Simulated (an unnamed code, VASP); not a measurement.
TePb in VASP and in the unnamed code

File INCAR:

```
SYSTEM = TePb
PREC = Accurate
ENCUT = 520
EDIFF = 1E-6
ISMEAR = -1
SIGMA = 0.02
LREAL = .False.
LASPH = .True.
NELM = 80
ALGO = Normal
ISIF = 2
LWAVE = .False.
LCHARG = .False.
GGA = PE
NBANDS = 17
```

The input KPOINTS:

```
Automatic mesh
0
Gamma
  8 8 8
  0 0 0
```

POSCAR

```
TePb
1.0
   -0.0884232705      3.2447703153      3.2447703153
    3.2447703153     -0.0884232705      3.2447703153
    3.2447703153      3.2447703153     -0.0884232705
Pb Te
1 1
Direct
    0.0000000000      0.0000000000      0.0000000000
    0.5000000000      0.5000000000      0.5000000000
```

Input for the unnamed code:

```yaml
crystal:
  lattice:
    - [-0.0884232705, 3.2447703153, 3.2447703153]
    - [3.2447703153, -0.0884232705, 3.2447703153]
    - [3.2447703153, 3.2447703153, -0.0884232705]
  atoms:
    - { symbol: Pb, position: [0.0, 0.0, 0.0] }
    - { symbol: Te, position: [0.5, 0.5, 0.5] }
kpoints:
  mp_grid: { grid: [8, 8, 8] }
  band_path:
    path:
      - [0.0, 0.0, 0.0]
      - [0.5, 0.0, 0.5]
      - [0.625, 0.25, 0.625]
      - [0.375, 0.375, 0.75]
      - [0.5, 0.5, 0.5]
      - [0.5, 0.25, 0.75]
      - [0.0, 0.0, 0.5]
    npoints: 1
hamiltonian:
  xc: pbe
scf:
  occupations: { method: fermi_dirac, width: 0.02 }
  n_extra_bands: 4
output:
  forces: true
  stress: true
  eigenvalues: true
```

Change from the starting cell: epitaxial_111 strain +2.0%.

Alike in both runs: task single point; functional PBE; k mesh 8 × 8 × 8; occupations fermi-dirac, width 0.02 eV; no spin polarisation.

|  | VASP | unnamed code |
| --- | --- | --- |
| version | VASP 6.6.1 | unnamed code |
| potentials or method | VASP PAW PBE potentials, release 64 (Pb_d, Te) | plane waves, PAW |
| plane-wave cutoff (eV) | 520 | 420 |
| valence electrons in the cell | 20 | 30 |

The unnamed code gave:

```
pressure (GPa)                                                : -0.1
traceless stress, the component that is largest in VASP (GPa) : 0.36
```

Estimate VASP's values.

pressure (GPa): -0.2; traceless stress, the component that is largest in VASP (GPa): 0.36.

VASP's potentials hold 20 valence electrons a cell and the unnamed code's 30, so a difference there can come from the potentials and not from the codes.

Spin-orbit coupling is off throughout.

How long it took:

|  | VASP | unnamed code |
| --- | --- | --- |
| wall time | not given | 2.1 s |
| run on | 1 core | 2 threads |
| processor | AMD EPYC 7R13 (Zen 3) | AMD EPYC 7R13 (Zen 3) |
| launch command | `mpirun -np 1 vasp_std > vasp.out` | `dft run input.yaml --threads 2 --pin off --max-ram 18432MiB --backend cpu --events-out ev --progress --plain --runs-dir out` |

Each time is that of a single run on a host shared with other jobs, which can slow it. A run may also have computed things that aren't shown. The unnamed code was a development build. These times show the scale of the cost.
